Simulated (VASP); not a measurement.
A run of VASP 6.6.1 is set up as follows.

File INCAR:

```
ALGO     = Normal         # electronic algorithm
EDIFF    = 1E-6           # SCF threshold, eV
ENCUT    = 500            # plane-wave cutoff, eV
GGA      = PS             # functional
GGA_COMPAT= False        
ISIF     = 2              # what is computed and relaxed
ISMEAR   = -1             # smearing method
LASPH    = True           # aspherical terms in the spheres
LCHARG   = True           # write CHGCAR
LELF     = True           # ELF
LREAL    = False          # projectors in reciprocal space
LVHAR    = True         
LWAVE    = False          # write WAVECAR
NBANDS   = 11             # bands
NELM     = 120            # most SCF steps
PREC     = Accurate       # precision mode
SIGMA    = 0.1            # smearing width, eV
```

KPOINTS

```
k-points
0
Gamma
  19 19 19
```

POSCAR

```
Pt
1.0
    0.0000000000      1.7430882515      1.7430882515
    1.7430882515      0.0000000000      1.7430882515
    1.7430882515      1.7430882515      0.0000000000
Pt
1
Direct
    0.0000000000      0.0000000000      0.0000000000
```

Potentials or basis: VASP PAW PBE potentials, release 64 (Pt).

Run with:

```console
$ cat potpaw_PBE.64/Pt/POTCAR > POTCAR
$ mpirun -np 1 vasp_std > vasp.out
```

Question: Estimate the band gap on the k mesh.

Answer: Zero (bands 5 and 6 overlap by 4.10 eV).

Question: Estimate the pressure.

Answer: 253.1 GPa.

Caveat: the cell stands under pressure; the PAW data sets were made with another functional, which shifts forces and pressure a little; spin-orbit coupling is left out, which moves the levels of the heavy elements.

Time and hardware: the PBEsol single point behind this took 15 s of wall time on one MPI rank of Intel Xeon 8481C. The host was shared with other jobs, which can slow a run.
